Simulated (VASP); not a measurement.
# TiO2: single point with PBE+D3(BJ)

Crystal: TiO2.

```
CELL_PARAMETERS angstrom
-1.89344 1.89344 4.78798
1.89344 -1.89344 4.78798
1.89344 1.89344 -4.78798
ATOMIC_POSITIONS crystal
Ti 0.00000 0.00000 0.00000
Ti 0.75000 0.25000 0.50000
O 0.20803 0.20803 0.00000
O 0.95803 0.45803 0.50000
O 0.54197 0.04197 0.50000
O 0.79197 0.79197 0.00000
```

- Program: VASP 6.6.1
- Task: single point
- Functional: PBE
- Dispersion: D3(BJ)
- Potentials or basis: VASP PAW PBE potentials, release 64 (Ti_sv, O)
- Cutoff: 600 eV
- k mesh: 10 × 10 × 10
- Occupations: gaussian, width 0.02 eV
- Spin: no spin polarisation

```
Pressure                   : 0.5 GPa
Largest force              : 0.021 eV/Å
Band gap on the k mesh     : 2.10 eV (least direct gap 2.43 eV)
Dispersion energy per atom : -0.224 eV
```

Forces in eV/Å, atoms in the order of the input:
```
Ti   0.000  0.000  0.000
Ti   0.000  0.000  0.000
O    0.000  0.000  0.021
O    0.000  0.000  0.021
O    0.000  0.000 -0.021
O    0.000  0.000 -0.021
```

Levels at points of the mesh, in eV from the valence-band top:
```tsv
k point	band 20	band 21	band 22	band 23	band 24	band 25	band 26	band 27	band 28	band 29
(0.00, 0.00, 0.00)	-0.78	-0.78	-0.78	-0.46	-0.46	2.10	2.82	3.95	3.95	3.98
(0.50, 0.00, 0.00)	-1.94	-1.94	-0.93	-0.86	-0.64	3.21	3.52	3.52	3.61	4.25
(0.50, 0.50, 0.00)	-2.63	-2.05	-2.05	-0.03	-0.03	3.30	3.30	3.77	3.77	4.85
(0.50, 0.50, 0.50)	-1.35	-1.27	-1.27	-0.12	-0.12	2.45	2.45	3.73	3.73	4.22
```

Run time: 21 min on 1 thread of Oxide Virtual Turin-like Processor (shared host), peak memory 0.43 GiB.

A k mesh can miss the band edges.
